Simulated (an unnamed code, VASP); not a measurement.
## AlN: VASP beside the unnamed code

```
Al N
1.0
     3.35776    0.00000    0.00000
    -1.67888    2.90790    0.00000
     0.00000    0.00000    4.20320
Al N
2 2
Direct
  0.33333 0.66667 0.75000
  0.66667 0.33333 0.25000
  0.33333 0.66667 0.25000
  0.66667 0.33333 0.75000
```

Change from the starting cell: mode 4 frozen in at +0.000 Å, equal normal strain along x, y and z +0.0250.

Alike in both runs: task single point; functional LDA; k mesh 9 × 9 × 6; occupations gaussian, width 0.05 eV; no spin polarisation.

```csv
,VASP,unnamed code
version,VASP 6.6.1,unnamed code
potentials or method,"VASP PAW LDA potentials, release 64 (Al, N), cutoff 520 eV","scalar-relativistic, plane waves, PAW"
valence electrons in the cell,16,16
```

```tsv
	VASP	unnamed code	unnamed code less VASP
gap on the k mesh at the Fermi level (eV)	3.08	3.07	-0.008
least direct gap on the mesh (eV)	3.08	3.07	-0.008
pressure (GPa)	-14.1	-14.5	-0.45
traceless stress, the component that is largest in VASP (GPa)	1.41	1.54	+0.129
```

LDA's correlation is that of Perdew and Zunger in VASP and of Perdew and Wang (1992) in the unnamed code.

Time and hardware:

- unnamed code: 0.7 s of wall time on 1 thread of an AMD EPYC 9R45 (Zen 5), started by `dft run input.yaml --threads 1 --pin off --max-ram 2048MiB --backend cpu --events-out ev --progress --plain --runs-dir out`.

Each time is that of a single run on a host shared with other jobs, which can slow it. A run may also have computed things that aren't shown. The unnamed code was a development build. These times show the scale of the cost.
